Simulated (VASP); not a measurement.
# HfCl6 (Pmmm) in VASP: single point with PBE

Aim: the single point of HfCl6 with PBE.

Program: VASP 6.6.1. These are calculated values, not measurements. Logs are shortened: lines on timing, memory, paths and dates and some standing lists are left out, and cuts for length are marked.

### Step 1. The cell of the first run

Symmetry: Pmmm, No. 47, orthorhombic system. The conventional cell has a = 4.822 Å, b = 6.144 Å, c = 9.479 Å, α = 90.00°, β = 90.00°, γ = 90.00°. Hf (site symmetry mmm) has 4 Cl at 2.33 to 2.41 Å within 3.1 Å. Cl (site symmetry mm2) has 1 Hf at 2.33 Å within 3.1 Å. Within 2.7 Å of Cl (site symmetry m2m) lie 1 Cl at 2.00 Å. Cl (site symmetry mmm) has 2 Hf at 2.41 Å and 2 Cl at 3.07 Å within 3.2 Å. Cl (site symmetry mmm) has 2 Cl at 3.07 Å and 4 Hf at 3.91 Å within 4.0 Å.

The cell was generated, and may not be a known phase.

### Step 2. Single point, PBE

Contents of INCAR:

```
ALGO = Normal
EDIFF = 1E-6
ENCUT = 500
GGA = PE
GGA_COMPAT = False
ISIF = 2
ISMEAR = 0
LASPH = True
LCHARG = True
LELF = True
LREAL = False
LVHAR = True
LWAVE = False
NBANDS = 35
NELM = 120
PREC = Accurate
SIGMA = 0.2
```

Contents of KPOINTS:

```
k-points
0
Gamma
  3 3 3
```

Contents of POSCAR:

```
HfCl6
1.0
    4.8222889958      0.0000000000      0.0000000000
    0.0000000000      9.4788604041      0.0000000000
    0.0000000000      0.0000000000      6.1443838002
Hf Cl
1 6
Direct
    0.5000000000      0.5000000000      0.0000000000
    0.5000000000      0.7459387477      0.0000000000
    0.5000000000      0.2540612523      0.0000000000
    0.0000000000      0.0000000000      0.3370086359
    0.0000000000      0.0000000000      0.6629913641
    0.0000000000      0.5000000000      0.0000000000
    0.0000000000      0.5000000000      0.5000000000
```

Potentials or basis: VASP PAW PBE potentials, release 64 (Hf_pv, Cl).

Launch:

```console
$ cat potpaw_PBE.64/Hf_pv/POTCAR potpaw_PBE.64/Cl/POTCAR > POTCAR
$ mpirun -np 1 vasp_std > vasp.out
```

OUTCAR:

```text
EDIFF = 1E-6
   ENCUT = 500
   GGA = PE
   ISIF = 2
   ISMEAR = 0
   LASPH = True
   LREAL = False
   NELM = 120
   PREC = Accurate

 ion  position               nearest neighbor table
   1  0.500  0.500  0.000-   2 2.33   3 2.33   6 2.41   6 2.41
   2  0.500  0.746  0.000-   1 2.33
   3  0.500  0.254  0.000-   1 2.33
   4  0.000  0.000  0.337-   5 2.00
   5  0.000  0.000  0.663-   4 2.00
   6  0.000  0.500  0.000-   1 2.41   1 2.41
   7  0.000  0.500  0.500-

  LATTYP: Found a simple orthorhombic cell.
 ALAT       =     4.8222889958
 B/A-ratio  =     1.2741633290
 C/A-ratio  =     1.9656350775

  Lattice vectors:

 A1 = (  -4.8222889958,   0.0000000000,   0.0000000000)
 A2 = (   0.0000000000,   0.0000000000,   6.1443838002)
 A3 = (   0.0000000000,   9.4788604041,   0.0000000000)

Analysis of symmetry for initial positions (statically):
=====================================================================
 Subroutine PRICEL returns:
 Original cell was already a primitive cell.

 Routine SETGRP: Setting up the symmetry group for a
 simple orthorhombic supercell.

 Subroutine GETGRP returns: Found  8 space group operations
 (whereof  8 operations were pure point group operations)
 out of a pool of  8 trial point group operations.

The static configuration has the point symmetry D_2h.

Analysis of symmetry for dynamics (positions and initial velocities):
=====================================================================
 Subroutine PRICEL returns:
 Original cell was already a primitive cell.

 Routine SETGRP: Setting up the symmetry group for a
 simple orthorhombic supercell.

 Subroutine GETGRP returns: Found  8 space group operations
 (whereof  8 operations were pure point group operations)
 out of a pool of  8 trial point group operations.

The dynamic configuration has the point symmetry D_2h.

 Subroutine INISYM returns: Found  8 space group operations
 (whereof  8 operations are pure point group operations),
 and found     1 'primitive' translations

----------------------------------------------------------------------------------------

                                     Primitive cell

  volume of cell :     280.8586

  direct lattice vectors                    reciprocal lattice vectors
     4.822288996  0.000000000  0.000000000     0.207370400  0.000000000  0.000000000
     0.000000000  9.478860404  0.000000000     0.000000000  0.105497914  0.000000000
     0.000000000  0.000000000  6.144383800     0.000000000  0.000000000  0.162750250

  length of vectors
     4.822288996  9.478860404  6.144383800     0.207370400  0.105497914  0.162750250

  position of ions in fractional coordinates (direct lattice)
     0.500000000  0.500000000  0.000000000
     0.500000000  0.745938748  0.000000000
     0.500000000  0.254061252  0.000000000
     0.000000000  0.000000000  0.337008636
     0.000000000  0.000000000  0.662991364
     0.000000000  0.500000000  0.000000000
     0.000000000  0.500000000  0.500000000

  ion indices of the primitive-cell ions
   primitive index   ion index
                 1           1
                 2           2
                 3           3
                 4           4
                 5           5
                 6           6
                 7           7

----------------------------------------------------------------------------------------

 KPOINTS: k-points

Automatic generation of k-mesh.
 Grid dimensions read from file:
 generate k-points for:    3    3    3

 Generating k-lattice:

  Cartesian coordinates                     Fractional coordinates (reciprocal lattice)
     0.069123467  0.000000000  0.000000000     0.333333333  0.000000000  0.000000000
     0.000000000  0.035165971  0.000000000     0.000000000  0.333333333  0.000000000
     0.000000000  0.000000000  0.054250083     0.000000000  0.000000000  0.333333333

  Length of vectors
     0.069123467  0.035165971  0.054250083

  Shift w.r.t. Gamma in fractional coordinates (k-lattice)
     0.000000000  0.000000000  0.000000000

 Subroutine IBZKPT returns following result:
 ===========================================

 Found      8 irreducible k-points:

 Following reciprocal coordinates:
            Coordinates               Weight
  0.000000  0.000000  0.000000      1.000000
  0.333333  0.000000  0.000000      2.000000
  0.000000  0.333333  0.000000      2.000000
  0.333333  0.333333  0.000000      4.000000
  0.000000  0.000000  0.333333      2.000000
  0.333333  0.000000  0.333333      4.000000
  0.000000  0.333333  0.333333      4.000000
  0.333333  0.333333  0.333333      8.000000
   k-points           NKPTS =      8   k-points in BZ     NKDIM =      8   number of bands    NBANDS=     35
   number of dos      NEDOS =    301   number of ions     NIONS =      7
   total plane-waves  NPLWV = 120960
   dimension x,y,z NGX =    36 NGY =   70 NGZ =   48
   dimension x,y,z NGXF=    72 NGYF=  140 NGZF=   96
   ions per type =               1   6
   NGX,Y,Z   is equivalent  to a cutoff of  12.41, 12.28, 12.99 a.u.
   NGXF,Y,Z  is equivalent  to a cutoff of  24.82, 24.55, 25.97 a.u.
 SYSTEM =  unknown system
   PREC   = accura    normal or accurate (medium, high low for compatibility)
   ISTART =      0    job   : 0-new  1-cont  2-samecut
   ICHARG =      2    charge: 1-file 2-atom 10-const
   ISPIN  =      1    spin polarized calculation?
   LNONCOLLINEAR =      F non collinear calculations
   LSORBIT =      F    spin-orbit coupling
   LASPH  =      T    aspherical Exc in radial PAW
   ENCUT  =  500.0 eV  36.75 Ry    6.06 a.u.   8.79 17.28 11.20*2*pi/ulx,y,z
   NELM   =    120;   NELMIN=  2; NELMDL= -5     # of ELM steps
   EDIFF  = 0.1E-05   stopping-criterion for ELM
   LREAL  =      F    real-space projection
   EDIFFG = 0.1E-04   stopping-criterion for IOM
   NSW    =      0    number of steps for IOM
   IBRION =     -1    ionic relax: 0-MD 1-quasi-New 2-CG
   NFREE  =      0    steps in history (QN), initial steepest desc. (CG)
   ISIF   =      2    stress and relaxation
   ISYM   =      2    0-nonsym 1-usesym 2-fastsym
   POTIM  = 0.5000    time-step for ionic-motion
   TEBEG  =    0.0;   TEEND  =   0.0 temperature during run
   PSTRESS=    0.0 pullay stress
   NELECT =      52.0000    total number of electrons
   NUPDOWN=      -1.0000    fix difference up-down
   EMIN   =  10.00;   EMAX   =-10.00  energy-range for DOS
   EFERMI =   0.00;   METHOD = LEGACY
   ISMEAR =     0;   SIGMA  =   0.20  broadening in eV -4-tet -1-fermi 0-gaus
   EFERMI_NEDOS =   21; number of points for ismear=-14 and -15
   IALGO  =     38    algorithm
   IMIX   =      4    mixing-type and parameters
     AMIX     =   0.40;   BMIX     =  1.00
     AMIX_MAG =   1.60;   BMIX_MAG =  1.00
  volume/ion in A,a.u.               =      40.12       270.76
  Fermi-wavevector in a.u.,A,eV,Ry     =   0.933068  1.763243 11.845453  0.870616
  Thomas-Fermi vector in A             =   2.059731
   LORBIT       =      0    0 simple, 1 ext, 2 COOP (PROOUT), +10 PAW based schemes
   GGA     = PE    functional components
   LHFCALC =     F    Hartree Fock is set to
   AEXX    =    0.0000 exact exchange contribution
   IVDW    =     0    specifies the selected vdW correction
   LEPSILON=     F    determine dielectric tensor
   LRPA    =     F    only Hartree local field effects (RPA)
 non-spin polarized calculation
 Gauss-broadening in eV      SIGMA  =   0.20
  energy-cutoff  :      500.00
  volume of cell :      280.86
 maximum number of plane-waves:      7161
 NGX is ok and might be reduce to    36

 number of electron      52.0000005 magnetization

 Free energy of the ion-electron system (eV)
  ---------------------------------------------------
  ext. energy  EPLUGINS =         0.00000000
  ---------------------------------------------------
  free energy    TOTEN  =       -26.12743087 eV

  energy without entropy =      -26.11399599  energy(sigma->0) =      -26.12071343

 E-fermi :  -1.1107     XC(G=0):  -6.5103

 val. band max:       -1.3274729564   @ k =   0.0000   0.3333   0.0000
 cond. band min:      -0.9308746640   @ k =   0.0000   0.3333   0.0000
 fundamental gap:      0.3965982924
 Fermi energy:        -1.1107249995

 k-point     1 :       0.0000    0.0000    0.0000
  band No.  band energies     occupation
      1     -34.1410      2.00000
      2     -33.9981      2.00000
      3     -33.7243      2.00000
      4     -18.4679      2.00000
      5     -17.7729      2.00000
      6     -16.1571      2.00000
[... 27 lines left out ...]
     34       5.2990      0.00000
     35       5.5391      0.00000

 k-point     2 :       0.3333    0.0000    0.0000
  band No.  band energies     occupation
      1     -34.1407      2.00000
      2     -34.0148      2.00000
      3     -33.7240      2.00000
      4     -18.4625      2.00000
      5     -17.3790      2.00000
      6     -16.1786      2.00000
[... 27 lines left out ...]
     34       4.8358      0.00000
     35       5.3190      0.00000

 k-point     3 :       0.0000    0.3333    0.0000
  band No.  band energies     occupation
      1     -34.1410      2.00000
      2     -33.9981      2.00000
      3     -33.7243      2.00000
      4     -18.4678      2.00000
      5     -17.7730      2.00000
      6     -16.1551      2.00000
[... 27 lines left out ...]
     34       5.0325      0.00000
     35       5.4984      0.00000

 k-point     4 :       0.3333    0.3333    0.0000
  band No.  band energies     occupation
      1     -34.1407      2.00000
      2     -34.0148      2.00000
      3     -33.7240      2.00000
      4     -18.4625      2.00000
      5     -17.3790      2.00000
      6     -16.1761      2.00000
[... 27 lines left out ...]
     34       4.9508      0.00000
     35       5.3146      0.00000

 k-point     5 :       0.0000    0.0000    0.3333
  band No.  band energies     occupation
      1     -34.1410      2.00000
      2     -33.9981      2.00000
      3     -33.7243      2.00000
      4     -18.4611      2.00000
      5     -17.7626      2.00000
      6     -16.1589      2.00000
[... 27 lines left out ...]
     34       4.5964      0.00000
     35       5.2595      0.00000

 k-point     6 :       0.3333    0.0000    0.3333
  band No.  band energies     occupation
      1     -34.1407      2.00000
      2     -34.0148      2.00000
      3     -33.7240      2.00000
      4     -18.4561      2.00000
      5     -17.3668      2.00000
      6     -16.1787      2.00000
[... 27 lines left out ...]
     34       5.2919      0.00000
     35       5.8216      0.00000

 k-point     7 :       0.0000    0.3333    0.3333
  band No.  band energies     occupation
      1     -34.1410      2.00000
      2     -33.9981      2.00000
      3     -33.7243      2.00000
      4     -18.4611      2.00000
      5     -17.7626      2.00000
      6     -16.1553      2.00000
[... 27 lines left out ...]
     34       4.7333      0.00000
     35       5.4605      0.00000

 k-point     8 :       0.3333    0.3333    0.3333
  band No.  band energies     occupation
      1     -34.1407      2.00000
      2     -34.0148      2.00000
      3     -33.7240      2.00000
      4     -18.4561      2.00000
      5     -17.3668      2.00000
      6     -16.1758      2.00000
[... 27 lines left out ...]
     34       5.4452      0.00000
     35       5.8396      0.00000

------------------------ aborting loop because EDIFF is reached ----------------------------------------

  FORCE on cell =-STRESS in cart. coord.  units (eV):
  Direction    XX          YY          ZZ          XY          YZ          ZX
  --------------------------------------------------------------------------------------
  -------------------------------------------------------------------------------------
  Total       -0.4832348     -0.4104767     -0.6053999      0.0000000      0.0000000      0.0000000
  in kB       -2.7566466     -2.3415926     -3.4535458      0.0000000      0.0000000      0.0000000
  external PRESSURE =      -2.8505950 kB  Pullay stress =       0.0000000 kB

 VOLUME and BASIS-vectors are now :
 -----------------------------------------------------------------------------
  energy-cutoff  :      500.00
  volume of cell :      280.86
      direct lattice vectors                 reciprocal lattice vectors
     4.822288996  0.000000000  0.000000000     0.207370400  0.000000000  0.000000000
     0.000000000  9.478860404  0.000000000     0.000000000  0.105497914  0.000000000
     0.000000000  0.000000000  6.144383800     0.000000000  0.000000000  0.162750250

 POSITION                                       TOTAL-FORCE (eV/Angst)
 -----------------------------------------------------------------------------------
      2.41114      4.73943      0.00000         0.000000      0.000000      0.000000
      2.41114      7.07065      0.00000         0.000000     -0.110243      0.000000
      2.41114      2.40821      0.00000         0.000000      0.110243      0.000000
      0.00000      0.00000      2.07071         0.000000      0.000000      0.223955
      0.00000      0.00000      4.07367         0.000000      0.000000     -0.223955
      0.00000      4.73943      0.00000         0.000000      0.000000      0.000000
      0.00000      4.73943      3.07219         0.000000      0.000000      0.000000
 -----------------------------------------------------------------------------------
    total drift:                                0.000000      0.000000     -0.000000

  FREE ENERGIE OF THE ION-ELECTRON SYSTEM (eV)
  ---------------------------------------------------
  free  energy   TOTEN  =       -26.1274308730 eV

  energy  without entropy=      -26.1139959942  energy(sigma->0) =      -26.12071343
```

It took 2.3 min on 1 thread of Intel Xeon 8481C, shared host; peak memory 0.35 GiB.

What came out:

```
Free energy            : -26.1274 eV
Pressure               : -0.3 GPa
Largest force          : 0.224 eV/Å
Band gap on the k mesh : 0.40 eV
```

Forces in eV/Å, atoms in the order of the input:
```
Hf   0.000  0.000  0.000
Cl   0.000 -0.110  0.000
Cl   0.000  0.110  0.000
Cl   0.000  0.000  0.224
Cl   0.000  0.000 -0.224
Cl   0.000  0.000  0.000
Cl   0.000  0.000  0.000
```

Levels at points of the mesh, in eV from the valence-band top:
| k point | band 24 | band 25 | band 26 | band 27 | band 28 | band 29 |
| --- | --- | --- | --- | --- | --- | --- |
| (0.00, 0.00, 0.00) | -0.86 | -0.60 | 0.00 | 0.40 | 0.57 | 1.68 |

Caveat: the k points lie up to 0.43 Å⁻¹ apart; spin-orbit coupling is left out, which moves the levels of the heavy elements. A k mesh can miss the band edges.
